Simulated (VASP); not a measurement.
Be2ZnTe2Se:

```
Be Zn Te Se
1.0
    -2.17239    2.17239    6.01092
     2.17239   -2.17239    6.01092
     2.17239    2.17239   -6.01092
Be Zn Te Se
2 1 2 1
Cartesian
  0.0000 2.1724 3.0055
  2.1724 0.0000 3.0055
  0.0000 0.0000 6.0109
  0.0000 0.0000 4.3541
  0.0000 0.0000 7.6677
  0.0000 0.0000 0.0000
```

The cell was generated, and may not be a known phase.

- Program: VASP 6.6.1
- Task: relaxation of cell and atoms
- Functional: PBE
- Potentials or basis: VASP PAW PBE potentials, release 64 (Be, Zn, Te, Se)
- Cutoff: 600 eV
- k mesh: 6 × 6 × 6
- Occupations: gaussian, width 0.1 eV
- Spin: no spin polarisation

At the start: pressure 69.4 GPa; volume 18.91 Å³/atom.

Q: How do energy, volume and symmetry change on relaxing?

A: Over 20 steps the energy falls by 4086.1 meV/atom and the volume is 25.22 Å³/atom (+33.3 %); space group I4/mmm (No. 139, to 0.1 Å) before and after.

Step by step:
| step | energy change (eV) | largest force (eV/Å) | pressure (GPa) | volume (Å³) |
| --- | --- | --- | --- | --- |
| 1 | 0.0000 | 45.1528 | 69.41 | 113.47 |
| 2 | -19.8030 | 2.6007 | -12.33 | 245.04 |
| 3 | -21.9843 | 0.5917 | -8.56 | 230.52 |
| 4 | -22.3087 | 0.3279 | -6.68 | 224.78 |
| 5 | -22.3480 | 1.1085 | -4.91 | 219.72 |
| 6 | -22.3027 | 1.4092 | -4.15 | 217.64 |
| 7 | -23.0426 | 2.4513 | -0.95 | 190.12 |
| 8 | -23.2493 | 3.4701 | 3.12 | 170.25 |
| 9 | -23.6881 | 3.0392 | 3.06 | 164.26 |
| 10 | -24.3468 | 0.9348 | 3.47 | 146.96 |
| 11 | -24.4656 | 0.4163 | 0.71 | 153.22 |
| 12 | -24.4796 | 0.1279 | -0.74 | 157.20 |
| 13 | -24.4802 | 0.1737 | -0.55 | 156.54 |
| 14 | -24.4919 | 0.2203 | -0.36 | 155.88 |
| 15 | -24.5014 | 0.3554 | 0.10 | 153.85 |
| 16 | -24.5025 | 0.3244 | -0.02 | 154.34 |
| 17 | -24.5101 | 0.1836 | -0.19 | 153.84 |
| 18 | -24.5141 | 0.0944 | -0.50 | 152.82 |
| 19 | -24.5145 | 0.0317 | -0.42 | 153.06 |
| 20 | -24.5167 | 0.0047 | 0.02 | 151.30 |

Final structure:
```yaml
crystal:
  lattice:
    - [-1.87489, 1.87489, 10.76007]
    - [1.87489, -1.87489, 10.76007]
    - [1.87489, 1.87489, -10.76007]
  atoms:
    - { symbol: Be, position: [0.75000, 0.25000, 0.50000] }
    - { symbol: Be, position: [0.25000, 0.75000, 0.50000] }
    - { symbol: Zn, position: [0.50000, 0.50000, 0.00000] }
    - { symbol: Te, position: [0.17641, 0.17641, 0.00000] }
    - { symbol: Te, position: [0.82359, 0.82359, 0.00000] }
    - { symbol: Se, position: [0.00000, 0.00000, 0.00000] }
```

Caveat: the volume moved by over 15 % at a fixed basis, so the end points are rough.

The PBE cell relaxation behind this (6 atoms in its input) took 20 min of wall time on one MPI rank of Intel Xeon 6975P-C (Granite Rapids). The command was `mpirun -np 1 vasp_std > vasp.out`. The host was shared with other jobs, which can slow a run.
